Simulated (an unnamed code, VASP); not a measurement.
# One calculation of BaZr2O5, two programs

```
Ba Zr O
1.0
     1.96451   -5.76378    0.00000
     1.96451    5.76378    0.00000
     0.00000    0.00000   11.85052
Ba Zr O
2 4 10
Direct
  0.18877 0.81123 0.25000
  0.81123 0.18877 0.75000
  0.87689 0.12311 0.06623
  0.87689 0.12311 0.43377
  0.12311 0.87689 0.93377
  0.12311 0.87689 0.56623
  0.04545 0.95455 0.09530
  0.04545 0.95455 0.40470
  0.31498 0.68502 0.44592
  0.31498 0.68502 0.05408
  0.95455 0.04545 0.90470
  0.95455 0.04545 0.59530
  0.68502 0.31498 0.94592
  0.68502 0.31498 0.55408
  0.16520 0.83480 0.75000
  0.83480 0.16520 0.25000
```

Alike in both runs: functional PBE; k mesh 3 × 3 × 1; occupations gaussian, width 0.15 eV; no spin polarisation.

The unnamed code relaxed the structure, and its values are those at the end. VASP's run is a single point on that final structure, the one shown.

|  | VASP | unnamed code |
| --- | --- | --- |
| version | VASP 6.6.1 | unnamed code |
| potentials or method | VASP PAW PBE potentials, release 64 (Ba_sv, Zr_sv, O) | scalar-relativistic, plane waves, PAW |
| plane-wave cutoff (eV) | 520 | 420 |
| valence electrons in the cell | 128 | 128 |

|  | VASP | unnamed code | unnamed code less VASP |
| --- | --- | --- | --- |
| gap on the k mesh at the Fermi level (eV) | 3.91 | 3.92 | +0.010 |
| least direct gap on the mesh (eV) | 3.91 | 3.92 | +0.010 |
| pressure (GPa) | 1.0 | 0.0 | -1.04 |
| rms of the force components (eV/Å) | 0.065 | 0.024 | -0.0412 |

The k mesh is coarse, so the values compare programs but aren't converged. Neither program's run includes spin-orbit coupling.

Run times:

|  | unnamed code | VASP |
| --- | --- | --- |
| wall time | 89 s | not given |
| run on | 1 thread | 1 core |
| processor | Arm Neoverse V2 | Intel Xeon 8259CL |
| launch command | `dft run input.yaml --threads 1 --pin off --max-ram 2560MiB --backend cpu --events-out ev --progress --plain --runs-dir out` | `mpirun -np 1 vasp_std > vasp.out` |

Each time is that of a single run on a shared host, so it is rough. The unnamed code's time covers its whole relaxation, of 12 steps. The unnamed code was a development build.
